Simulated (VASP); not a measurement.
# O2 in VASP: further runs

Runs on O2. Level: PBEsol. Tasks: single point, relaxation of the atoms.

Program: VASP 6.6.1. These are calculated values, not measurements. Logs are shortened: lines on timing, memory, paths and dates and some standing lists are left out, and cuts for length are marked.

## Step 1: The cell of the first run

The cell holds a molecule in a box, 2 atoms: a = 9.000 Å, b = 9.500 Å, c = 10.000 Å, α = 90.00°, β = 90.00°, γ = 90.00°.

## Step 2: Single point, PBEsol, collinear spin, ferromagnetic start

Contents of INCAR:

```
SYSTEM = O
PREC = Accurate
ENCUT = 520
EDIFF = 1E-6
ISMEAR = 0
SIGMA = 0.02
LREAL = .FALSE.
LASPH = .TRUE.
NELM = 200
ALGO = Normal
ISIF = 2
LWAVE = .FALSE.
LCHARG = .FALSE.
ISPIN = 2
MAGMOM = 1 1
LORBIT = 11
GGA = PS
NBANDS = 17
GGA_COMPAT = .FALSE.
NELMDL = -8
```

Contents of KPOINTS:

```
Automatic mesh
0
G
  1 1 1
  0 0 0
```

Contents of POSCAR:

```
O
1.0
    9.0000000000      0.0000000000      0.0000000000
    0.0000000000      9.5000000000      0.0000000000
    0.0000000000      0.0000000000     10.0000000000
O
2
Direct
    0.5000000000      0.5000000000      0.4394967665
    0.5000000000      0.5000000000      0.5605032335
```

Potentials or basis: VASP PAW PBE potentials, release 64 (O).

Command:

```
> cat potpaw_PBE.64/O/POTCAR > POTCAR
> mpirun -np 1 vasp_gam > vasp.out
```

OUTCAR:

```text
SYSTEM = O
   PREC = Accurate
   ENCUT = 520
   EDIFF = 1E-6
   ISMEAR = 0
   LREAL = .FALSE.
   LASPH = .TRUE.
   NELM = 200
   ISIF = 2
   ISPIN = 2
   LORBIT = 11
   GGA = PS
   NELMDL = -8

 ion  position               nearest neighbor table
   1  0.500  0.500  0.439-   2 1.21
   2  0.500  0.500  0.561-   1 1.21

  LATTYP: Found a simple orthorhombic cell.
 ALAT       =     9.0000000000
 B/A-ratio  =     1.0555555556
 C/A-ratio  =     1.1111111111

  Lattice vectors:

 A1 = (   9.0000000000,   0.0000000000,   0.0000000000)
 A2 = (   0.0000000000,   9.5000000000,   0.0000000000)
 A3 = (   0.0000000000,   0.0000000000,  10.0000000000)

Analysis of symmetry for initial positions (statically):
=====================================================================
 Subroutine PRICEL returns:
 Original cell was already a primitive cell.

 Routine SETGRP: Setting up the symmetry group for a
 simple orthorhombic supercell.

 Subroutine GETGRP returns: Found  8 space group operations
 (whereof  8 operations were pure point group operations)
 out of a pool of  8 trial point group operations.

The static configuration has the point symmetry D_2h.

Analysis of symmetry for dynamics (positions and initial velocities):
=====================================================================
 Subroutine PRICEL returns:
 Original cell was already a primitive cell.

 Routine SETGRP: Setting up the symmetry group for a
 simple orthorhombic supercell.

 Subroutine GETGRP returns: Found  8 space group operations
 (whereof  8 operations were pure point group operations)
 out of a pool of  8 trial point group operations.

The dynamic configuration has the point symmetry D_2h.

Analysis of structural, dynamic, and magnetic symmetry:
=====================================================================
 Subroutine PRICEL returns:
 Original cell was already a primitive cell.

 Routine SETGRP: Setting up the symmetry group for a
 simple orthorhombic supercell.

 Subroutine GETGRP returns: Found  8 space group operations
 (whereof  8 operations were pure point group operations)
 out of a pool of  8 trial point group operations.

The overall configuration has the point symmetry D_2h.

 Subroutine INISYM returns: Found  8 space group operations
 (whereof  8 operations are pure point group operations),
 and found     1 'primitive' translations

----------------------------------------------------------------------------------------

                                     Primitive cell

  volume of cell :     855.0000

  direct lattice vectors                    reciprocal lattice vectors
     9.000000000  0.000000000  0.000000000     0.111111111  0.000000000  0.000000000
     0.000000000  9.500000000  0.000000000     0.000000000  0.105263158  0.000000000
     0.000000000  0.000000000 10.000000000     0.000000000  0.000000000  0.100000000

  length of vectors
     9.000000000  9.500000000 10.000000000     0.111111111  0.105263158  0.100000000

  position of ions in fractional coordinates (direct lattice)
     0.500000000  0.500000000  0.439496766
     0.500000000  0.500000000  0.560503234

  ion indices of the primitive-cell ions
   primitive index   ion index
                 1           1
                 2           2

----------------------------------------------------------------------------------------

 KPOINTS: Automatic mesh

Automatic generation of k-mesh.
 Grid dimensions read from file:
 generate k-points for:    1    1    1

 Generating k-lattice:

  Cartesian coordinates                     Fractional coordinates (reciprocal lattice)
     0.111111111  0.000000000  0.000000000     1.000000000  0.000000000  0.000000000
     0.000000000  0.105263158  0.000000000     0.000000000  1.000000000  0.000000000
     0.000000000  0.000000000  0.100000000     0.000000000  0.000000000  1.000000000

  Length of vectors
     0.111111111  0.105263158  0.100000000

  Shift w.r.t. Gamma in fractional coordinates (k-lattice)
     0.000000000  0.000000000  0.000000000

 Subroutine IBZKPT returns following result:
 ===========================================

 Found      1 irreducible k-points:

 Following reciprocal coordinates:
            Coordinates               Weight
  0.000000  0.000000  0.000000      1.000000
   k-points           NKPTS =      1   k-points in BZ     NKDIM =      1   number of bands    NBANDS=     17
   number of dos      NEDOS =    301   number of ions     NIONS =      2
   total plane-waves  NPLWV = 403200
   dimension x,y,z NGX =    70 NGY =   72 NGZ =   80
   dimension x,y,z NGXF=   140 NGYF=  144 NGZF=  160
   ions per type =               2
   NGX,Y,Z   is equivalent  to a cutoff of  12.93, 12.60, 13.30 a.u.
   NGXF,Y,Z  is equivalent  to a cutoff of  25.86, 25.20, 26.60 a.u.
 SYSTEM =  O
   PREC   = accura    normal or accurate (medium, high low for compatibility)
   ISTART =      0    job   : 0-new  1-cont  2-samecut
   ICHARG =      2    charge: 1-file 2-atom 10-const
   ISPIN  =      2    spin polarized calculation?
   LNONCOLLINEAR =      F non collinear calculations
   LSORBIT =      F    spin-orbit coupling
   LASPH  =      T    aspherical Exc in radial PAW
   ENCUT  =  520.0 eV  38.22 Ry    6.18 a.u.  16.73 17.66 18.59*2*pi/ulx,y,z
   NELM   =    200;   NELMIN=  2; NELMDL= -8     # of ELM steps
   EDIFF  = 0.1E-05   stopping-criterion for ELM
   LREAL  =      F    real-space projection
   EDIFFG = 0.1E-04   stopping-criterion for IOM
   NSW    =      0    number of steps for IOM
   IBRION =     -1    ionic relax: 0-MD 1-quasi-New 2-CG
   NFREE  =      0    steps in history (QN), initial steepest desc. (CG)
   ISIF   =      2    stress and relaxation
   ISYM   =      2    0-nonsym 1-usesym 2-fastsym
   POTIM  = 0.5000    time-step for ionic-motion
   TEBEG  =    0.0;   TEEND  =   0.0 temperature during run
   PSTRESS=    0.0 pullay stress
   NELECT =      12.0000    total number of electrons
   NUPDOWN=      -1.0000    fix difference up-down
   EMIN   =  10.00;   EMAX   =-10.00  energy-range for DOS
   EFERMI =   0.00;   METHOD = LEGACY
   ISMEAR =     0;   SIGMA  =   0.02  broadening in eV -4-tet -1-fermi 0-gaus
   EFERMI_NEDOS =   21; number of points for ismear=-14 and -15
   IALGO  =     38    algorithm
   IMIX   =      4    mixing-type and parameters
     AMIX     =   0.40;   BMIX     =  1.00
     AMIX_MAG =   1.60;   BMIX_MAG =  1.00
  volume/ion in A,a.u.               =     427.50      2884.91
  Fermi-wavevector in a.u.,A,eV,Ry     =   0.394893  0.746240  2.121703  0.155941
  Thomas-Fermi vector in A             =   1.339966
   LORBIT       =     11    0 simple, 1 ext, 2 COOP (PROOUT), +10 PAW based schemes
   GGA     = PS    functional components
   LHFCALC =     F    Hartree Fock is set to
   AEXX    =    0.0000 exact exchange contribution
   IVDW    =     0    specifies the selected vdW correction
   LEPSILON=     F    determine dielectric tensor
   LRPA    =     F    only Hartree local field effects (RPA)
 spin polarized calculation
 Gauss-broadening in eV      SIGMA  =   0.02
  energy-cutoff  :      520.00
  volume of cell :      855.00
 maximum number of plane-waves:     11510
 NGX is ok and might be reduce to    70

 number of electron      12.0000002 magnetization       2.0000001

 Free energy of the ion-electron system (eV)
  ---------------------------------------------------
  ext. energy  EPLUGINS =         0.00000000
  ---------------------------------------------------
  free energy    TOTEN  =       -10.26620824 eV

  energy without entropy =      -10.26620824  energy(sigma->0) =      -10.26620824

 E-fermi :  -6.4941     XC(G=0):  -0.6176

 val. band max:       -6.6244356663   @ k =   0.0000   0.0000   0.0000
 cond. band min:      -4.3610489316   @ k =   0.0000   0.0000   0.0000
 fundamental gap:      2.2633867347
 Fermi energy:        -6.4940808712

 spin component 1

 k-point     1 :       0.0000    0.0000    0.0000
  band No.  band energies     occupation
      1     -32.8624      1.00000
      2     -20.2086      1.00000
      3     -13.3759      1.00000
      4     -13.3759      1.00000
      5     -13.3617      1.00000
      6      -6.6245      1.00000
[... 9 lines left out ...]
     16       2.8081      0.00000
     17       2.8987      0.00000
 Fermi energy:        -6.4940808712

 spin component 2

 k-point     1 :       0.0000    0.0000    0.0000
  band No.  band energies     occupation
      1     -31.6143      1.00000
      2     -18.4282      1.00000
      3     -12.3311      1.00000
      4     -11.5389      1.00000
      5     -11.5389      1.00000
      6      -4.3610      0.00000
[... 9 lines left out ...]
     16       2.9747      0.00000
     17       2.9844      0.00000

------------------------ aborting loop because EDIFF is reached ----------------------------------------

  FORCE on cell =-STRESS in cart. coord.  units (eV):
  Direction    XX          YY          ZZ          XY          YZ          ZX
  --------------------------------------------------------------------------------------
  -------------------------------------------------------------------------------------
  Total       -0.0729232     -0.0726826      1.5853500      0.0000000      0.0000000      0.0000000
  in kB       -0.1366502     -0.1361994      2.9707741      0.0000000      0.0000000      0.0000000
  external PRESSURE =       0.8993082 kB  Pullay stress =       0.0000000 kB

 VOLUME and BASIS-vectors are now :
 -----------------------------------------------------------------------------
  energy-cutoff  :      520.00
  volume of cell :      855.00
      direct lattice vectors                 reciprocal lattice vectors
     9.000000000  0.000000000  0.000000000     0.111111111  0.000000000  0.000000000
     0.000000000  9.500000000  0.000000000     0.000000000  0.105263158  0.000000000
     0.000000000  0.000000000 10.000000000     0.000000000  0.000000000  0.100000000

 POSITION                                       TOTAL-FORCE (eV/Angst)
 -----------------------------------------------------------------------------------
      4.50000      4.75000      4.39497         0.000000      0.000000     -1.376779
      4.50000      4.75000      5.60503         0.000000      0.000000      1.376779
 -----------------------------------------------------------------------------------
    total drift:                                0.000000      0.000000      0.000000

  FREE ENERGIE OF THE ION-ELECTRON SYSTEM (eV)
  ---------------------------------------------------
  free  energy   TOTEN  =       -10.2662082448 eV

  energy  without entropy=      -10.2662082448  energy(sigma->0) =      -10.26620824

 total charge

# of ion       s       p       d       tot
------------------------------------------
    1        1.609   3.308   0.000   4.917
    2        1.609   3.308   0.000   4.917
--------------------------------------------------
tot          3.218   6.615   0.000   9.833

 magnetization (x)

# of ion       s       p       d       tot
------------------------------------------
    1        0.009   0.797   0.000   0.806
    2        0.009   0.797   0.000   0.806
--------------------------------------------------
tot          0.018   1.594   0.000   1.612
```

It took 2 min on 1 thread of Intel Xeon 8481C, shared host; peak memory 1 GiB.

What came out:

| Item | Value |
| --- | --- |
| Free energy | -10.2662 eV |
| Largest force | 1.377 eV/Å |
| Gap between the frontier levels | 2.26 eV |
| Net moment | 2.00 μB per cell |
| Site moments | O +0.81 μB |
| Valence electrons inside the program's atomic spheres | O 4.92 |

Forces on the atoms (eV/Å):
```
O    0.000  0.000 -1.377
O    0.000  0.000  1.377
```

Levels at points of the mesh, in eV from the valence-band top:
Spin up:
```tsv
k point	band 4	band 5	band 6	band 7	band 8	band 9	band 10	band 11
(0.00, 0.00, 0.00)	-6.75	-6.74	0.00	0.00	6.36	7.58	7.91	7.92
```
Spin down:
| k point | band 2 | band 3 | band 4 | band 5 | band 6 | band 7 | band 8 | band 9 |
| --- | --- | --- | --- | --- | --- | --- | --- | --- |
| (0.00, 0.00, 0.00) | -11.80 | -5.71 | -4.91 | -4.91 | 2.26 | 2.26 | 6.47 | 7.80 |

Caveat: the standard files for N, O and F lose accuracy on very short bonds; the PAW data sets were made with another functional, which shifts forces and pressure a little.

## Step 3: Relaxation of the atoms, PBEsol, collinear spin, ferromagnetic start

Contents of INCAR:

```
  PREC = Accurate
  ENCUT = 520
  EDIFF = 1E-7
  ISMEAR = 0
  SIGMA = 0.02
  LREAL = False
  LASPH = True
  NELM = 200
  ALGO = Normal
  ISIF = 2
  LWAVE = False
  LCHARG = False
  ISPIN = 2
  MAGMOM = 1 1
  LORBIT = 11
  GGA = PS
  IBRION = 2
  NSW = 60
  EDIFFG = -0.01
  GGA_COMPAT = False
  NELMIN = 4
  NELMDL = -8
```

Contents of KPOINTS:

```
regular mesh
0
Gamma
  1 1 1
```

Contents of POSCAR:

```
O
1.0
    9.0000000000      0.0000000000      0.0000000000
    0.0000000000      9.5000000000      0.0000000000
    0.0000000000      0.0000000000     10.0000000000
O
2
Direct
    0.5000000000      0.5000000000      0.4385000000
    0.5000000000      0.5000000000      0.5615000000
```

Potentials or basis: VASP PAW PBE potentials, release 64 (O).

Command:

```
> cat potpaw_PBE.64/O/POTCAR > POTCAR
> mpirun -np 1 vasp_gam > vasp.out
```

Wall time 4.9 min (1 thread of Intel Xeon 8481C, shared host); peak memory 1.1 GiB.

Results (log left out):

- Free energy: -10.2777 eV
- Energy gained by relaxing: 0.1 meV/atom
- Ionic steps: 3
- Gap between the frontier levels: 2.26 eV
- Net moment: 2.00 μB per cell
- Site moments: O +0.81 μB
- Valence electrons inside the program's atomic spheres: O 4.89

The path:
```tsv
step	energy change (eV)	largest force (eV/Å)	pressure (GPa)
1	0.0000	0.2102	-0.03
2	0.0117	1.4062	0.09
3	-0.0003	0.0001	-0.01
```

Final structure:
```yaml
crystal:
  lattice:
    - [9.00000, 0.00000, 0.00000]
    - [0.00000, 9.50000, 0.00000]
    - [0.00000, 0.00000, 10.00000]
  atoms:
    - { symbol: O, position: [0.50000, 0.50000, 0.43864] }
    - { symbol: O, position: [0.50000, 0.50000, 0.56136] }
```

Levels at points of the mesh, in eV from the valence-band top:
Spin up:
| k point | band 5 | band 6 | band 7 | band 8 | band 9 | band 10 |
| --- | --- | --- | --- | --- | --- | --- |
| (0.00, 0.00, 0.00) | -6.46 | 0.00 | 0.00 | 6.49 | 7.66 | 8.03 |
Spin down:
```
           k point  band 2  band 3  band 4  band 5  band 6  band 7  band 8  band 9
(0.00, 0.00, 0.00)  -11.81   -5.54   -4.62   -4.62    2.26    2.26    6.59    7.90
```

Caveat: the standard files for N, O and F lose accuracy on very short bonds; the PAW data sets were made with another functional, which shifts forces and pressure a little.
